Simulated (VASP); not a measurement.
# SnTe (Fm-3m) in VASP: settings compared, part 2 of 2

VASP 6.6.1. Earlier steps stand in the parts before.

## Step 3: Relaxation of cell and atoms, PBE

INCAR

```
ALGO     = Normal         # electronic algorithm
EDIFF    = 1E-7           # SCF threshold, eV
EDIFFG   = -0.01          # ionic threshold
ENCUT    = 500            # plane-wave cutoff, eV
GGA      = PE             # functional
GGA_COMPAT= False        
IBRION   = 2              # ionic algorithm
ISIF     = 3              # what is computed and relaxed
ISMEAR   = 0              # smearing method
LASPH    = True           # aspherical terms in the spheres
LCHARG   = False          # write CHGCAR
LREAL    = False          # projectors in reciprocal space
LWAVE    = False          # write WAVECAR
NELM     = 120            # most SCF steps
NELMIN   = 4            
NSW      = 80             # ionic steps
PREC     = Accurate       # precision mode
SIGMA    = 0.01           # smearing width, eV
```

KPOINTS

```
k-points
0
Gamma
  6 6 6
```

POSCAR

```
SnTe
1.0
    0.0000000000      3.1508500000      3.1508500000
    3.1508500000      0.0000000000      3.1508500000
    3.1508500000      3.1508500000      0.0000000000
Sn Te
1 1
Direct
    0.0000000000      0.0000000000      0.0000000000
    0.5000000000      0.5000000000      0.5000000000
```

Potentials or basis: VASP PAW PBE potentials, release 64 (Sn_d, Te).

The run is started by

```
cat potpaw_PBE.64/Sn_d/POTCAR potpaw_PBE.64/Te/POTCAR > POTCAR
mpirun -np 1 vasp_std > vasp.out
```

OUTCAR:

```text
EDIFF = 1E-7
   EDIFFG = -0.01
   ENCUT = 500
   GGA = PE
   IBRION = 2
   ISIF = 3
   ISMEAR = 0
   LASPH = True
   LREAL = False
   NELM = 120
   NELMIN = 4
   NSW = 80
   PREC = Accurate

 ion  position               nearest neighbor table
   1  0.000  0.000  0.000-   2 3.15   2 3.15   2 3.15   2 3.15   2 3.15   2 3.15
   2  0.500  0.500  0.500-   1 3.15   1 3.15   1 3.15   1 3.15   1 3.15   1 3.15

  LATTYP: Found a face centered cubic cell.
 ALAT       =     6.3017000000

  Lattice vectors:

 A1 = (   0.0000000000,   3.1508500000,   3.1508500000)
 A2 = (   3.1508500000,   0.0000000000,   3.1508500000)
 A3 = (   3.1508500000,   3.1508500000,   0.0000000000)

Analysis of symmetry for initial positions (statically):
=====================================================================
 Subroutine PRICEL returns:
 Original cell was already a primitive cell.

 Routine SETGRP: Setting up the symmetry group for a
 face centered cubic supercell.

 Subroutine GETGRP returns: Found 48 space group operations
 (whereof 48 operations were pure point group operations)
 out of a pool of 48 trial point group operations.

The static configuration has the point symmetry O_h .

Analysis of symmetry for dynamics (positions and initial velocities):
[... 147 lines left out ...]
  ext. energy  EPLUGINS =         0.00000000
  ---------------------------------------------------
  free energy    TOTEN  =        -7.54236858 eV

  energy without entropy =       -7.54236858  energy(sigma->0) =       -7.54236858

------------------------ aborting loop because EDIFF is reached ----------------------------------------

  FORCE on cell =-STRESS in cart. coord.  units (eV):
  Direction    XX          YY          ZZ          XY          YZ          ZX
  --------------------------------------------------------------------------------------
  -------------------------------------------------------------------------------------
  Total        0.8580460      0.8580460      0.8580460      0.0000000      0.0000000     -0.0000000
  in kB       21.9739421     21.9739421     21.9739421      0.0000000      0.0000000     -0.0000000
  external PRESSURE =      21.9739421 kB  Pullay stress =       0.0000000 kB
[... 95 lines left out ...]
--------------------------------------- Ionic step        4  -------------------------------------------

 number of electron      19.9999988 magnetization

 Free energy of the ion-electron system (eV)
  ---------------------------------------------------
  ext. energy  EPLUGINS =         0.00000000
  ---------------------------------------------------
  free energy    TOTEN  =        -7.56393729 eV

  energy without entropy =       -7.56393720  energy(sigma->0) =       -7.56393725

 E-fermi :   6.3244     XC(G=0):  -9.2580

 val. band max:        6.2965147944   @ k =   0.5000   0.0000   0.0000
 cond. band min:       6.3523523677   @ k =   0.5000   0.0000   0.0000
 fundamental gap:      0.0558375733
 Fermi energy:         6.3244335460

 k-point     1 :       0.0000    0.0000    0.0000
  band No.  band energies     occupation
      1     -15.5850      2.00000
      2     -15.5850      2.00000
      3     -15.5819      2.00000
      4     -15.5819      2.00000
      5     -15.5819      2.00000
      6      -6.1110      2.00000
      7       1.4270      2.00000
      8       4.3084      2.00000
      9       4.3084      2.00000
     10       4.3084      2.00000
     11       9.5418      0.00000
     12       9.5418      0.00000
     13       9.5418      0.00000
     14      11.1535      0.00000
[... 282 lines left out ...]
  FREE ENERGIE OF THE ION-ELECTRON SYSTEM (eV)
  ---------------------------------------------------
  free  energy   TOTEN  =        -7.5639372900 eV

  energy  without entropy=       -7.5639372040  energy(sigma->0) =       -7.56393725

 reached required accuracy - stopping structural energy minimisation
```

OSZICAR:

```text
N       E                     dE             d eps       ncg     rms          rms(c)
DAV:   1     0.117966695865E+03    0.11797E+03   -0.97285E+03   454   0.161E+03
DAV:   2     0.148943215380E+01   -0.11648E+03   -0.11477E+03   484   0.361E+02
DAV:   3    -0.735320420143E+01   -0.88426E+01   -0.88063E+01   568   0.932E+01
[... 37 lines left out ...]
DAV:   2    -0.756399476266E+01    0.20755E-03   -0.35598E-04   544   0.316E-01    0.398E-02
DAV:   3    -0.756394196587E+01    0.52797E-04   -0.15954E-04   558   0.193E-01    0.813E-03
DAV:   4    -0.756393939469E+01    0.25712E-05   -0.40631E-06   456   0.212E-02    0.758E-03
DAV:   5    -0.756393733940E+01    0.20553E-05   -0.72272E-07   604   0.690E-03    0.167E-03
DAV:   6    -0.756393729004E+01    0.49355E-07   -0.62632E-08   224   0.444E-03
   4 F= -.75639373E+01 E0= -.75639372E+01  d E =-.215687E-01
```

CONTCAR:

```text
SnTe
   1.00000000000000
     0.0000000000000000    3.2071737045074391    3.2071737045074391
     3.2071737045074391    0.0000000000000000    3.2071737045074391
     3.2071737045074391    3.2071737045074391    0.0000000000000000
  Sn              Te
     1     1
Direct
     1.0000000000000000    0.0000000000000000    0.0000000000000000
     0.5000000000000000    0.5000000000000000    0.5000000000000000

  0.00000000E+00  0.00000000E+00  0.00000000E+00
  0.00000000E+00  0.00000000E+00  0.00000000E+00
```

Wall time 41 s (1 thread of Intel Xeon 8481C, shared host); peak memory 0.19 GiB.

What came out:

```
Free energy                           : -7.5639 eV
Relaxed volume                        : 32.99 Å³/atom
Relaxed cell                          : a = 4.536 Å, b = 4.536 Å, c = 4.536 Å, α = 60.00°, β = 60.00°, γ = 60.00°
Space group after relaxing (to 0.1 Å) : Fm-3m (No. 225)
Energy gained by relaxing             : 10.8 meV/atom
Ionic steps                           : 4
Pressure after relaxing               : 0.0 GPa
Band gap on the k mesh                : 0.06 eV
```

Step by step:
| step | energy change (eV) | largest force (eV/Å) | pressure (GPa) | volume (Å³) |
| --- | --- | --- | --- | --- |
| 1 | 0.0000 | 0.0000 | 2.20 | 62.56 |
| 2 | -0.0210 | 0.0000 | -0.34 | 66.53 |
| 3 | -0.0216 | 0.0000 | 0.05 | 65.89 |
| 4 | -0.0216 | 0.0000 | 0.00 | 65.98 |

Final structure:
```
Sn Te
1.0
     0.00000    3.20717    3.20717
     3.20717    0.00000    3.20717
     3.20717    3.20717    0.00000
Sn Te
1 1
Direct
  0.00000 0.00000 0.00000
  0.50000 0.50000 0.50000
```

Caveat: semilocal functionals underestimate gaps, and a narrow one can read as zero; spin-orbit coupling is left out, which moves the levels of the heavy elements. PBE usually gives volumes a little too large and moduli too small.
